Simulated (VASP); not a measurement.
# Si2B3 (P4/mbm) in VASP: notebook

The runs below take Si2B3 through single point, relaxation of cell and atoms, with PBE.

Program: VASP 6.6.1. These are calculated values, not measurements. Logs are shortened: lines on timing, memory, paths and dates and some standing lists are left out, and cuts for length are marked.

## (1) The cell of the first run

Symmetry: P4/mbm, No. 127, tetragonal system. Conventional cell: a = 5.847 Å, b = 5.847 Å, c = 3.000 Å, α = 90.00°, β = 90.00°, γ = 90.00°. Within 2.8 Å of Si (site symmetry m2m) lie 8 B at 2.09 to 2.46 Å. B (site symmetry 4/m) has 4 Si at 2.09 Å and 10 B at 2.85 to 3.00 Å within 3.0 Å. B (site symmetry m2m) has 1 B at 1.59 Å and 2 Si at 2.16 Å within 2.2 Å.

## (2) Single point, PBE

INCAR reads:

```
SYSTEM = Si2B3
ALGO = Normal
EDIFF = 1E-6
ENCUT = 520
GGA = PE
ISIF = 2
ISMEAR = 0
LASPH = .TRUE.
LCHARG = .FALSE.
LREAL = .FALSE.
LWAVE = .FALSE.
NBANDS = 28
NELM = 80
PREC = Accurate
SIGMA = 0.1
```

KPOINTS reads:

```
k-points
0
G
  8 8 12
  0 0 0
```

POSCAR reads:

```
Si2B3
1.0
    5.8470839183      0.0000000000      0.0000000000
    0.0000000000      5.8470839183      0.0000000000
    0.0000000000      0.0000000000      2.9998114316
Si B
4 6
Direct
    0.2848445153      0.7848445153      0.0000000000
    0.2151554847      0.2848445153      0.0000000000
    0.7151554847      0.2151554847      0.0000000000
    0.7848445153      0.7151554847      0.0000000000
    0.0000000000      0.0000000000      0.0000000000
    0.5000000000      0.5000000000      0.0000000000
    0.0962311723      0.5962311723      0.5000000000
    0.4037688277      0.0962311723      0.5000000000
    0.9037688277      0.4037688277      0.5000000000
    0.5962311723      0.9037688277      0.5000000000
```

Potentials or basis: VASP PAW PBE potentials, release 64 (Si, B).

Run with:

```sh
$ cat potpaw_PBE.64/Si/POTCAR potpaw_PBE.64/B/POTCAR > POTCAR
$ mpirun -np 1 vasp_std > vasp.out
```

OUTCAR:

```text
SYSTEM = Si2B3
   EDIFF = 1E-6
   ENCUT = 520
   GGA = PE
   ISIF = 2
   ISMEAR = 0
   LASPH = .TRUE.
   LREAL = .FALSE.
   NELM = 80
   PREC = Accurate

 ion  position               nearest neighbor table
   1  0.285  0.785  0.000-   5 2.09   6 2.09   7 2.16   7 2.16  10 2.46   8 2.46   8 2.46  10 2.46
                             2 2.95   4 2.95   2 2.95   4 2.95
   2  0.215  0.285  0.000-   5 2.09   6 2.09   8 2.16   8 2.16   9 2.46   7 2.46   7 2.46   9 2.46
                             1 2.95   3 2.95   1 2.95   3 2.95
   3  0.715  0.215  0.000-   5 2.09   6 2.09   9 2.16   9 2.16  10 2.46   8 2.46   8 2.46  10 2.46
                             2 2.95   4 2.95   4 2.95   2 2.95
   4  0.785  0.715  0.000-   5 2.09   6 2.09  10 2.16  10 2.16   7 2.46   7 2.46   9 2.46   9 2.46
                             1 2.95   3 2.95   3 2.95   1 2.95
   5  0.000  0.000  0.000-   1 2.09   2 2.09   3 2.09   4 2.09
   6  0.500  0.500  0.000-   1 2.09   2 2.09   3 2.09   4 2.09
   7  0.096  0.596  0.500-   9 1.59   1 2.16   1 2.16   2 2.46   4 2.46   2 2.46   4 2.46
   8  0.404  0.096  0.500-  10 1.59   2 2.16   2 2.16   1 2.46   1 2.46   3 2.46   3 2.46
   9  0.904  0.404  0.500-   7 1.59   3 2.16   3 2.16   2 2.46   2 2.46   4 2.46   4 2.46
  10  0.596  0.904  0.500-   8 1.59   4 2.16   4 2.16   3 2.46   1 2.46   3 2.46   1 2.46

  LATTYP: Found a simple tetragonal cell.
 ALAT       =     5.8470839183
 C/A-ratio  =     0.5130440188

  Lattice vectors:

 A1 = (   5.8470839183,   0.0000000000,   0.0000000000)
 A2 = (   0.0000000000,   5.8470839183,   0.0000000000)
 A3 = (   0.0000000000,   0.0000000000,   2.9998114316)

Analysis of symmetry for initial positions (statically):
=====================================================================
 Subroutine PRICEL returns:
 Original cell was already a primitive cell.

 Routine SETGRP: Setting up the symmetry group for a
 simple tetragonal supercell.

 Subroutine GETGRP returns: Found 16 space group operations
 (whereof  8 operations were pure point group operations)
 out of a pool of 16 trial point group operations.

The static configuration has the point symmetry C_4h.
 The point group associated with its full space group is D_4h.

Analysis of symmetry for dynamics (positions and initial velocities):
=====================================================================
 Subroutine PRICEL returns:
 Original cell was already a primitive cell.

 Routine SETGRP: Setting up the symmetry group for a
 simple tetragonal supercell.

 Subroutine GETGRP returns: Found 16 space group operations
 (whereof  8 operations were pure point group operations)
 out of a pool of 16 trial point group operations.

[... 129 lines left out ...]
   NUPDOWN=      -1.0000    fix difference up-down
   EMIN   =  10.00;   EMAX   =-10.00  energy-range for DOS
   EFERMI =   0.00;   METHOD = LEGACY
   ISMEAR =     0;   SIGMA  =   0.10  broadening in eV -4-tet -1-fermi 0-gaus
   EFERMI_NEDOS =   21; number of points for ismear=-14 and -15
   IALGO  =     38    algorithm
   IMIX   =      4    mixing-type and parameters
     AMIX     =   0.40;   BMIX     =  1.00
     AMIX_MAG =   1.60;   BMIX_MAG =  1.00
  volume/ion in A,a.u.               =      10.26        69.21
  Fermi-wavevector in a.u.,A,eV,Ry     =   1.133036  2.141127 17.466750  1.283770
  Thomas-Fermi vector in A             =   2.269738
   LORBIT       =      0    0 simple, 1 ext, 2 COOP (PROOUT), +10 PAW based schemes
   GGA     = PE    functional components
   LHFCALC =     F    Hartree Fock is set to
   AEXX    =    0.0000 exact exchange contribution
   IVDW    =     0    specifies the selected vdW correction
   LEPSILON=     F    determine dielectric tensor
   LRPA    =     F    only Hartree local field effects (RPA)
 non-spin polarized calculation
 Gauss-broadening in eV      SIGMA  =   0.10
  energy-cutoff  :      520.00
  volume of cell :      102.56
 maximum number of plane-waves:      2803
 NGX is ok and might be reduce to    48

 number of electron      34.0000001 magnetization

 Free energy of the ion-electron system (eV)
  ---------------------------------------------------
  ext. energy  EPLUGINS =         0.00000000
  ---------------------------------------------------
  free energy    TOTEN  =       -52.36998782 eV

  energy without entropy =      -52.35276432  energy(sigma->0) =      -52.36137607

 E-fermi :   8.1799     XC(G=0): -11.4013

 val. band max:        8.1718463536   @ k =   0.3750   0.2500   0.5000
 cond. band min:       8.1825298464   @ k =   0.2500   0.0000   0.3333
 fundamental gap:      0.0106834928
 Fermi energy:         8.1799165951

 k-point     1 :       0.0000    0.0000    0.0000
  band No.  band energies     occupation
      1      -6.5195      2.00000
      2      -3.2164      2.00000
      3      -2.8537      2.00000
      4      -2.8537      2.00000
      5      -1.6326      2.00000
      6       0.7097      2.00000
[... 733 lines left out ...]
     27      14.2757      0.00000
     28      14.2757      0.00000

 [... further k-points ...]

------------------------ aborting loop because EDIFF is reached ----------------------------------------

  FORCE on cell =-STRESS in cart. coord.  units (eV):
  Direction    XX          YY          ZZ          XY          YZ          ZX
  --------------------------------------------------------------------------------------
  -------------------------------------------------------------------------------------
  Total       -0.0155449     -0.0155449     -0.0306484      0.0000000     -0.0000000      0.0000000
  in kB       -0.2428434     -0.2428434     -0.4787916      0.0000000     -0.0000000      0.0000000
  external PRESSURE =      -0.3214928 kB  Pullay stress =       0.0000000 kB

 VOLUME and BASIS-vectors are now :
 -----------------------------------------------------------------------------
  energy-cutoff  :      520.00
  volume of cell :      102.56
      direct lattice vectors                 reciprocal lattice vectors
     5.847083918  0.000000000  0.000000000     0.171025423  0.000000000  0.000000000
     0.000000000  5.847083918  0.000000000     0.000000000  0.171025423  0.000000000
     0.000000000  0.000000000  2.999811432     0.000000000  0.000000000  0.333354287

 POSITION                                       TOTAL-FORCE (eV/Angst)
 -----------------------------------------------------------------------------------
      1.66551      4.58905      0.00000        -0.001185     -0.001185      0.000000
      1.25803      1.66551      0.00000         0.001185     -0.001185     -0.000000
      4.18157      1.25803      0.00000         0.001185      0.001185      0.000000
      4.58905      4.18157      0.00000        -0.001185      0.001185      0.000000
      0.00000      0.00000      0.00000        -0.000000     -0.000000      0.000000
      2.92354      2.92354      0.00000        -0.000000     -0.000000      0.000000
      0.56267      3.48621      1.49991         0.012904      0.012904      0.000000
      2.36087      0.56267      1.49991        -0.012904      0.012904     -0.000000
      5.28441      2.36087      1.49991        -0.012904     -0.012904      0.000000
      3.48621      5.28441      1.49991         0.012904     -0.012904      0.000000
 -----------------------------------------------------------------------------------
    total drift:                               -0.000000     -0.000000     -0.000000

  FREE ENERGIE OF THE ION-ELECTRON SYSTEM (eV)
  ---------------------------------------------------
  free  energy   TOTEN  =       -52.3699878236 eV

  energy  without entropy=      -52.3527643155  energy(sigma->0) =      -52.36137607
```

stdout:

```text
POSCAR found type information on POSCAR SiB
 POSCAR found :  2 types and      10 ions
 scaLAPACK will be used
 LDA part: xc-table for (Slater+PW92), standard interpolation
 POSCAR, INCAR and KPOINTS ok, starting setup
 FFT: planning ... GRIDC
 FFT: planning ... GRID_SOFT
 FFT: planning ... GRID
 WAVECAR not read
 entering main loop
```

It took 4.7 min on 1 thread of Oxide Virtual Turin-like, shared host; peak memory 0.33 GiB.

Results:

```yaml
Free_energy: -52.3700 eV
Pressure: 0.0 GPa
Largest_force: 0.018 eV/Å
Band_gap_on_the_k_mesh: zero (bands 17 and 18 overlap by 4.42 eV)
```

Forces in eV/Å, atoms in the order of the input:
```
Si  -0.001 -0.001  0.000
Si   0.001 -0.001  0.000
Si   0.001  0.001  0.000
Si  -0.001  0.001  0.000
B    0.000  0.000  0.000
B    0.000  0.000  0.000
B    0.013  0.013  0.000
B   -0.013  0.013  0.000
B   -0.013 -0.013  0.000
B    0.013 -0.013  0.000
```

Levels at points of the mesh, in eV from the Fermi level:
| k point | band 13 | band 14 | band 15 | band 16 | band 17 | band 18 | band 19 | band 20 | band 21 | band 22 |
| --- | --- | --- | --- | --- | --- | --- | --- | --- | --- | --- |
| (0.00, 0.00, 0.00) | -0.70 | 0.16 | 0.91 | 1.07 | 1.07 | 1.28 | 2.33 | 2.33 | 2.81 | 3.44 |
| (0.50, 0.00, 0.00) | -1.10 | -1.10 | -0.16 | -0.16 | 1.52 | 1.52 | 2.18 | 2.18 | 3.78 | 3.78 |
| (0.50, 0.50, 0.00) | -0.75 | -0.75 | 0.23 | 0.23 | 0.84 | 0.84 | 2.68 | 2.68 | 4.56 | 4.56 |
| (0.00, 0.00, 0.50) | -3.73 | -3.71 | -3.50 | -3.01 | -2.52 | -2.52 | 1.74 | 1.74 | 2.07 | 4.33 |
| (0.50, 0.00, 0.50) | -3.13 | -3.13 | -1.20 | -1.20 | -0.58 | -0.58 | 0.42 | 0.42 | 0.85 | 0.85 |
| (0.50, 0.50, 0.50) | -2.01 | -2.01 | -1.92 | -1.92 | -1.85 | -1.85 | -0.80 | -0.80 | 0.40 | 0.40 |

## (3) Relaxation of cell and atoms, PBE

This run uses another cell than the first one, of 9.94 Å³/atom.

INCAR reads:

```
  ALGO = Normal
  EDIFF = 1E-7
  EDIFFG = -0.01
  ENCUT = 600
  GGA = PE
  IBRION = 2
  ISIF = 3
  ISMEAR = 0
  LASPH = T
  LCHARG = F
  LREAL = F
  LWAVE = F
  NELM = 100
  NSW = 100
  PREC = Accurate
  SIGMA = 0.1
```

KPOINTS reads:

```
k-points
0
Gamma
  8 8 12
```

POSCAR reads:

```
Si2B3
1.0
    5.6663564948      0.0000000000      0.0000000000
    0.0000000000      5.6663564948      0.0000000000
    0.0000000000      0.0000000000      3.0961144257
Si B
4 6
Direct
    0.3500997020      0.8500997020      0.0000000000
    0.1499002980      0.3500997020      0.0000000000
    0.6499002980      0.1499002980      0.0000000000
    0.8500997020      0.6499002980      0.0000000000
    0.0000000000      0.0000000000      0.0000000000
    0.5000000000      0.5000000000      0.0000000000
    0.1707386529      0.6707386529      0.5000000000
    0.3292613471      0.1707386529      0.5000000000
    0.8292613471      0.3292613471      0.5000000000
    0.6707386529      0.8292613471      0.5000000000
```

Potentials or basis: VASP PAW PBE potentials, release 64 (Si, B).

Run with:

```sh
$ cat potpaw_PBE.64/Si/POTCAR potpaw_PBE.64/B/POTCAR > POTCAR
$ mpirun -np 1 vasp_std > vasp.out
```

Run time: 12 min. Hardware: 1 thread of Oxide Virtual Turin-like, shared host; peak memory 0.36 GiB.

It converged, with:

```
Free energy                           : -49.0150 eV
Relaxed volume                        : 9.97 Å³/atom
Relaxed cell                          : a = 5.669 Å, b = 5.669 Å, c = 3.101 Å, α = 90.00°, β = 90.00°, γ = 90.00°
Space group after relaxing (to 0.1 Å) : P4/mbm (No. 127)
Energy gained by relaxing             : 0.2 meV/atom
Ionic steps                           : 4
Pressure after relaxing               : 0.0 GPa
Largest force after relaxing          : 0.010 eV/Å
```

Forces on the atoms (eV/Å):
```
Si  -0.005 -0.005  0.000
Si   0.005 -0.005  0.000
Si   0.005  0.005  0.000
Si  -0.005  0.005  0.000
B    0.000  0.000  0.000
B    0.000  0.000  0.000
B   -0.007 -0.007  0.000
B    0.007 -0.007  0.000
B    0.007  0.007  0.000
B   -0.007  0.007  0.000
```

Stress tensor (GPa, compression positive):
```
-0.15  0.00  0.00
 0.00 -0.15  0.00
 0.00  0.00  0.15
```

Step by step:
| step | energy change (eV) | largest force (eV/Å) | pressure (GPa) | volume (Å³) |
| --- | --- | --- | --- | --- |
| 1 | 0.0000 | 0.1159 | 0.12 | 99.41 |
| 2 | -0.0018 | 0.0340 | 0.09 | 99.52 |
| 3 | -0.0019 | 0.0139 | 0.09 | 99.56 |
| 4 | -0.0022 | 0.0099 | -0.05 | 99.66 |

Final structure:
```
Si B
1.0
     5.66915    0.00000    0.00000
     0.00000    5.66915    0.00000
     0.00000    0.00000    3.10082
Si B
4 6
Direct
  0.34900 0.84900 0.00000
  0.15100 0.34900 0.00000
  0.65100 0.15100 0.00000
  0.84900 0.65100 0.00000
  0.00000 0.00000 0.00000
  0.50000 0.50000 0.00000
  0.17088 0.67088 0.50000
  0.32912 0.17088 0.50000
  0.82912 0.32912 0.50000
  0.67088 0.82912 0.50000
```

Levels at points of the mesh, in eV from the Fermi level:
| k point | band 14 | band 15 | band 16 | band 17 | band 18 | band 19 | band 20 | band 21 |
| --- | --- | --- | --- | --- | --- | --- | --- | --- |
| (0.00, 0.00, 0.00) | 0.45 | 0.45 | 0.56 | 0.99 | 1.53 | 1.53 | 1.92 | 2.43 |
| (0.50, 0.00, 0.00) | -1.81 | 0.23 | 0.23 | 0.53 | 0.53 | 1.64 | 1.64 | 2.88 |
| (0.50, 0.50, 0.00) | -1.47 | -1.18 | -1.18 | 0.90 | 0.90 | 1.57 | 1.57 | 3.63 |
| (0.00, 0.00, 0.50) | -4.29 | -3.97 | -2.63 | -2.63 | -2.13 | 2.68 | 2.68 | 2.88 |
| (0.50, 0.00, 0.50) | -3.50 | -1.75 | -1.75 | 0.41 | 0.41 | 0.69 | 0.69 | 0.71 |
| (0.50, 0.50, 0.50) | -2.30 | -2.14 | -2.14 | -1.15 | -1.15 | -0.59 | -0.59 | -0.32 |

Caveat: the highest band is partly filled, so the run has too few bands.
